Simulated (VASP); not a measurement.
# MnSe (Fm-3m) in VASP: single point with LDA+U

Aim: the single point of MnSe with LDA+U.

Everything below comes from runs of VASP 6.6.1. Logs are shortened: lines on timing, memory, paths and dates and some standing lists are left out, and cuts for length are marked.

## 1. The cell of the first run

It takes space group Fm-3m (No. 225, cubic). Conventional cell: a = 5.440 Å, b = 5.440 Å, c = 5.440 Å, α = 90.00°, β = 90.00°, γ = 90.00°. Mn (site symmetry m-3m) has 6 Se at 2.72 Å within 3.6 Å. Se (site symmetry m-3m) has 6 Mn at 2.72 Å within 3.6 Å.

## 2. Single point, LDA+U, collinear spin, ferromagnetic start

POSCAR

```
MnSe
1.0
    0.0000000000      2.7200000000      2.7200000000
    2.7200000000      0.0000000000      2.7200000000
    2.7200000000      2.7200000000      0.0000000000
Mn Se
1 1
Direct
    0.0000000000      0.0000000000      0.0000000000
    0.5000000000      0.5000000000      0.5000000000
```

INCAR.step1

```
SYSTEM = MnSe
PREC = Accurate
ENCUT = 400
EDIFF = 1E-6
ISMEAR = 1
SIGMA = 0.0319
LREAL = .False.
LASPH = .True.
NELM = 200
ALGO = Normal
ISIF = 2
LWAVE = .False.
LCHARG = .True.
ISPIN = 2
MAGMOM = 4 0
LMAXMIX = 4
LDAU = .True.
LDAUTYPE = 2
LDAUL = 2 -1
LDAUU = 6 0
LDAUJ = 0 0
LDAUPRINT = 1
NBANDS = 20
GGA_COMPAT = .False.
NEDOS = 2001
LORBIT = 11
```

KPOINTS.step1

```
Automatic mesh
0
Gamma
  10 10 10
  0 0 0
```

INCAR.step2

```
SYSTEM = MnSe
PREC = Accurate
ENCUT = 400
EDIFF = 1E-6
ISMEAR = -5
SIGMA = 0.0319
LREAL = .False.
LASPH = .True.
NELM = 200
ALGO = Normal
ISIF = 2
LWAVE = .False.
LCHARG = .False.
ISPIN = 2
MAGMOM = 4 0
LORBIT = 11
LMAXMIX = 4
LDAU = .True.
LDAUTYPE = 2
LDAUL = 2 -1
LDAUU = 6 0
LDAUJ = 0 0
LDAUPRINT = 1
NEDOS = 1001
ICHARG = 11
GGA_COMPAT = .False.
```

KPOINTS.step2

```
Automatic mesh
0
Gamma
  15 15 15
  0 0 0
```

Potentials or basis: VASP PAW LDA potentials, release 64 (Mn_pv, Se).

The run is started by

```bash
$ cat potpaw_LDA.64/Mn_pv/POTCAR potpaw_LDA.64/Se/POTCAR > POTCAR
$ cp INCAR.step1 INCAR
$ cp KPOINTS.step1 KPOINTS
$ mpirun -np 1 vasp_std > vasp.out
$ cp INCAR.step2 INCAR
$ cp KPOINTS.step2 KPOINTS
$ mpirun -np 1 vasp_std > vasp.out
```

OUTCAR:

```text
SYSTEM = MnSe
   PREC = Accurate
   ENCUT = 400
   EDIFF = 1E-6
   ISMEAR = -5
   LREAL = .False.
   LASPH = .True.
   NELM = 200
   ISIF = 2
   ISPIN = 2
   LORBIT = 11
   ICHARG = 11

 ion  position               nearest neighbor table
   1  0.000  0.000  0.000-   2 2.72   2 2.72   2 2.72   2 2.72   2 2.72   2 2.72
   2  0.500  0.500  0.500-   1 2.72   1 2.72   1 2.72   1 2.72   1 2.72   1 2.72

  LATTYP: Found a face centered cubic cell.
 ALAT       =     5.4400000000

  Lattice vectors:

 A1 = (   0.0000000000,   2.7200000000,   2.7200000000)
 A2 = (   2.7200000000,   0.0000000000,   2.7200000000)
 A3 = (   2.7200000000,   2.7200000000,   0.0000000000)

Analysis of symmetry for initial positions (statically):
=====================================================================
 Subroutine PRICEL returns:
 Original cell was already a primitive cell.

 Routine SETGRP: Setting up the symmetry group for a
 face centered cubic supercell.

 Subroutine GETGRP returns: Found 48 space group operations
 (whereof 48 operations were pure point group operations)
 out of a pool of 48 trial point group operations.

The static configuration has the point symmetry O_h .

Analysis of symmetry for dynamics (positions and initial velocities):
=====================================================================
 Subroutine PRICEL returns:
 Original cell was already a primitive cell.

 Routine SETGRP: Setting up the symmetry group for a
 face centered cubic supercell.

 Subroutine GETGRP returns: Found 48 space group operations
 (whereof 48 operations were pure point group operations)
 out of a pool of 48 trial point group operations.

The dynamic configuration has the point symmetry O_h .

Analysis of structural, dynamic, and magnetic symmetry:
=====================================================================
 Subroutine PRICEL returns:
 Original cell was already a primitive cell.

 Routine SETGRP: Setting up the symmetry group for a
 face centered cubic supercell.

 Subroutine GETGRP returns: Found 48 space group operations
 (whereof 48 operations were pure point group operations)
 out of a pool of 48 trial point group operations.

The overall configuration has the point symmetry O_h .

 Subroutine INISYM returns: Found 48 space group operations
 (whereof 48 operations are pure point group operations),
 and found     1 'primitive' translations

----------------------------------------------------------------------------------------

                                     Primitive cell

  volume of cell :      40.2473

  direct lattice vectors                    reciprocal lattice vectors
     0.000000000  2.720000000  2.720000000    -0.183823529  0.183823529  0.183823529
     2.720000000  0.000000000  2.720000000     0.183823529 -0.183823529  0.183823529
     2.720000000  2.720000000  0.000000000     0.183823529  0.183823529 -0.183823529

  length of vectors
     3.846660890  3.846660890  3.846660890     0.318391693  0.318391693  0.318391693

  position of ions in fractional coordinates (direct lattice)
     0.000000000  0.000000000  0.000000000
     0.500000000  0.500000000  0.500000000

  ion indices of the primitive-cell ions
   primitive index   ion index
                 1           1
                 2           2

----------------------------------------------------------------------------------------

 KPOINTS: Automatic mesh

Automatic generation of k-mesh.
 Grid dimensions read from file:
 generate k-points for:   15   15   15

 Generating k-lattice:

  Cartesian coordinates                     Fractional coordinates (reciprocal lattice)
    -0.012254902  0.012254902  0.012254902     0.066666667  0.000000000  0.000000000
[... 77 lines left out ...]
   EFERMI_NEDOS =   21; number of points for ismear=-14 and -15
   IALGO  =     38    algorithm
   IMIX   =      4    mixing-type and parameters
     AMIX     =   0.40;   BMIX     =  1.00
     AMIX_MAG =   1.60;   BMIX_MAG =  1.00
  volume/ion in A,a.u.               =      20.12       135.80
  Fermi-wavevector in a.u.,A,eV,Ry     =   1.274717  2.408866 22.108155  1.624904
  Thomas-Fermi vector in A             =   2.407469
   LORBIT       =     11    0 simple, 1 ext, 2 COOP (PROOUT), +10 PAW based schemes
 LDA+U is selected, type is set to LDAUTYPE =  2
   angular momentum for each species LDAUL =     2   -1
   U (eV)           for each species LDAUU =   6.0  0.0
   J (eV)           for each species LDAUJ =   0.0  0.0
   GGA     = CA    functional components
   LHFCALC =     F    Hartree Fock is set to
   AEXX    =    0.0000 exact exchange contribution
   IVDW    =     0    specifies the selected vdW correction
   LEPSILON=     F    determine dielectric tensor
   LRPA    =     F    only Hartree local field effects (RPA)
 spin polarized calculation
 Fermi weights with tetrahedron method with Bloechl corrections
  energy-cutoff  :      400.00
  volume of cell :       40.25
 maximum number of plane-waves:       751
 NGX is ok and might be reduce to    28

atom =   1  type =  1  l = 2

 onsite density matrix

spin component  1

  0.9385 -0.0000 -0.0000 -0.0000  0.0000
 -0.0000  0.9385  0.0000 -0.0000 -0.0000
 -0.0000  0.0000  0.9576  0.0000 -0.0000
 -0.0000 -0.0000  0.0000  0.9385  0.0000
  0.0000 -0.0000 -0.0000  0.0000  0.9576

spin component  2

  0.0129  0.0000  0.0000 -0.0000  0.0000
  0.0000  0.0129 -0.0000  0.0000 -0.0000
  0.0000 -0.0000  0.0674 -0.0000  0.0000
 -0.0000  0.0000 -0.0000  0.0129 -0.0000
  0.0000 -0.0000  0.0000 -0.0000  0.0674

 occupancies and eigenvectors

  o =  0.0129  v =  0.0000  0.0000  0.0000  0.0000  0.0000 -0.0000  0.0013 -0.0000 -1.0000 -0.0000      0.0000  0.0000  0.0000  0.0000  0.0000  0.0000  0.0000  0.0000  0.0000  0.0000
  o =  0.0129  v =  0.0000  0.0000  0.0000  0.0000  0.0000 -0.0000  1.0000 -0.0000  0.0013  0.0000      0.0000  0.0000  0.0000  0.0000  0.0000  0.0000  0.0000  0.0000  0.0000  0.0000
  o =  0.0129  v =  0.0000  0.0000  0.0000  0.0000  0.0000 -1.0000 -0.0000  0.0000  0.0000  0.0000      0.0000  0.0000  0.0000  0.0000  0.0000  0.0000  0.0000  0.0000  0.0000  0.0000
  o =  0.0674  v =  0.0000  0.0000  0.0000  0.0000  0.0000 -0.0000  0.0000  0.0000  0.0000 -1.0000      0.0000  0.0000  0.0000  0.0000  0.0000  0.0000  0.0000  0.0000  0.0000  0.0000
  o =  0.0674  v =  0.0000  0.0000  0.0000  0.0000  0.0000 -0.0000 -0.0000 -1.0000 -0.0000 -0.0000      0.0000  0.0000  0.0000  0.0000  0.0000  0.0000  0.0000  0.0000  0.0000  0.0000
  o =  0.9385  v =  1.0000  0.0000  0.0000  0.0000  0.0000  0.0000  0.0000  0.0000  0.0000  0.0000      0.0000  0.0000  0.0000  0.0000  0.0000  0.0000  0.0000  0.0000  0.0000  0.0000
  o =  0.9385  v =  0.0000  0.9843  0.0000  0.1764 -0.0000  0.0000  0.0000  0.0000  0.0000  0.0000      0.0000  0.0000  0.0000  0.0000  0.0000  0.0000  0.0000  0.0000  0.0000  0.0000
  o =  0.9385  v =  0.0000 -0.1764 -0.0000  0.9843  0.0000  0.0000  0.0000  0.0000  0.0000  0.0000      0.0000  0.0000  0.0000  0.0000  0.0000  0.0000  0.0000  0.0000  0.0000  0.0000
  o =  0.9576  v =  0.0000 -0.0000  1.0000  0.0000  0.0000  0.0000  0.0000  0.0000  0.0000  0.0000      0.0000  0.0000  0.0000  0.0000  0.0000  0.0000  0.0000  0.0000  0.0000  0.0000
  o =  0.9576  v =  0.0000  0.0000 -0.0000  0.0000  1.0000  0.0000  0.0000  0.0000  0.0000  0.0000      0.0000  0.0000  0.0000  0.0000  0.0000  0.0000  0.0000  0.0000  0.0000  0.0000

 number of electron      19.0000000 magnetization       5.0000654

 Free energy of the ion-electron system (eV)
  ---------------------------------------------------
  ext. energy  EPLUGINS =         0.00000000
  ---------------------------------------------------
  free energy    TOTEN  =       -12.36623175 eV

  energy without entropy =      -12.36623175  energy(sigma->0) =      -12.36623175

 E-fermi :   5.3123     XC(G=0): -10.6328

 val. band max:        5.3006789453   @ k =  -0.2000   0.2000   0.0000
 cond. band min:       5.8124405032   @ k =   0.4667   0.4667   0.0000
 fundamental gap:      0.5117615580
 Fermi energy:         5.3122608610

 spin component 1

 k-point     1 :       0.0000    0.0000    0.0000
  band No.  band energies     occupation
      1     -45.0468      1.00000
      2     -45.0468      1.00000
      3     -45.0468      1.00000
      4      -8.7003      1.00000
      5      -0.4857      1.00000
      6      -0.4857      1.00000
      7      -0.4035      1.00000
      8      -0.4035      1.00000
      9      -0.4035      1.00000
     10       4.3620      1.00000
     11       4.3620      1.00000
     12       4.3620      1.00000
[... 841 lines left out ...]
      4      -8.1289      1.00000
      5       2.4930      1.00000
      6       3.8903      1.00000
      7       3.9211      1.00000
      8       7.3550      0.00000
      9       7.9601      0.00000
     10       7.9659      0.00000
     11       8.5223      0.00000
     12       8.5250      0.00000
     13      10.4651      0.00000
     14      12.9865      0.00000
     15      13.9336      0.00000

 [... further k-points ...]

------------------------ aborting loop because EDIFF is reached ----------------------------------------

  FORCE on cell =-STRESS in cart. coord.  units (eV):
  Direction    XX          YY          ZZ          XY          YZ          ZX
  --------------------------------------------------------------------------------------
  -------------------------------------------------------------------------------------
  Total       -0.2779014     -0.2779014     -0.2779014      0.0000000     -0.0000000      0.0000000
  in kB      -11.0627883    -11.0627883    -11.0627883      0.0000000     -0.0000000      0.0000000
  external PRESSURE =     -11.0627883 kB  Pullay stress =       0.0000000 kB

 VOLUME and BASIS-vectors are now :
 -----------------------------------------------------------------------------
  energy-cutoff  :      400.00
  volume of cell :       40.25
      direct lattice vectors                 reciprocal lattice vectors
     0.000000000  2.720000000  2.720000000    -0.183823529  0.183823529  0.183823529
     2.720000000  0.000000000  2.720000000     0.183823529 -0.183823529  0.183823529
     2.720000000  2.720000000  0.000000000     0.183823529  0.183823529 -0.183823529

 POSITION                                       TOTAL-FORCE (eV/Angst)
 -----------------------------------------------------------------------------------
      0.00000      0.00000      0.00000        -0.000000      0.000000      0.000000
      2.72000      2.72000      2.72000         0.000000     -0.000000      0.000000
 -----------------------------------------------------------------------------------
    total drift:                               -0.000000      0.000000      0.000000

  FREE ENERGIE OF THE ION-ELECTRON SYSTEM (eV)
  ---------------------------------------------------
  free  energy   TOTEN  =       -12.3662317539 eV

  energy  without entropy=      -12.3662317539  energy(sigma->0) =      -12.36623175

 total charge

# of ion       s       p       d       tot
------------------------------------------
    1        0.236   6.170   4.887  11.294
    2        1.445   2.465   0.022   3.932
--------------------------------------------------
tot          1.682   8.635   4.909  15.226

 magnetization (x)

# of ion       s       p       d       tot
------------------------------------------
    1        0.044   0.034   4.547   4.624
    2        0.015   0.041   0.011   0.067
--------------------------------------------------
tot          0.059   0.075   4.558   4.692
```

Run time: 3.2 min. Hardware: 1 thread of Intel Xeon (Emerald Rapids), shared host; peak memory 0.2 GiB.

Results:

- Net moment: 5.00 μB per cell
- Site moments: Mn +4.62; Se +0.07 μB
- Valence electrons inside the program's atomic spheres: Mn 11.29; Se 3.93

Eigenvalues of the final occupation matrices:
```csv
site,spin,trace,eigenvalues
site 1 d,1,4.73,0.94 0.94 0.94 0.96 0.96
site 1 d,2,0.17,0.01 0.01 0.01 0.07 0.07
```

Caveat: a cell with one magnetic atom can't hold antiferromagnetic order, which such compounds often take. The state reached can hang on the start; a lower one may exist.
